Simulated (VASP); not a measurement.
A run of VASP 6.6.1:

INCAR

```
PREC = Accurate ; ENCUT = 520
EDIFF = 1E-7 ; ISMEAR = 1
SIGMA = 0.1 ; LREAL = False
LASPH = True ; NELM = 100
ALGO = Normal ; ISIF = 2
LWAVE = False ; LCHARG = False
GGA = PE ; NBANDS = 26
```

File KPOINTS:

```
Automatic mesh
0
Gamma
  6 6 3
```

POSCAR

```
CdInS2
1.0
    3.8743993184      0.0000000000      0.0000000000
   -1.9371996592      3.3553282341      0.0000000000
    0.0000000000      0.0000000000      6.8099693274
Cd In S
1 1 2
Direct
    0.0000000000      0.0000000000      0.0000000000
    0.0000000000      0.0000000000      0.5000000000
    0.6666666667      0.3333333333      0.7598518366
    0.3333333333      0.6666666667      0.2401481634
```

Potentials or basis: VASP PAW PBE potentials, release 64 (Cd, In_d, S).

The run is started by

```sh
$ cat potpaw_PBE.64/Cd/POTCAR potpaw_PBE.64/In_d/POTCAR potpaw_PBE.64/S/POTCAR > POTCAR
$ mpirun -np 1 vasp_std > vasp.out
```

Hardware: 1 thread of Intel Xeon 8481C, with other jobs on the host.

Estimate the wall time of this run.

Wall time 58 s on 1 thread of Intel Xeon 8481C (shared host), peak memory 0.23 GiB. Counts: scf iterations 15, k points 17.
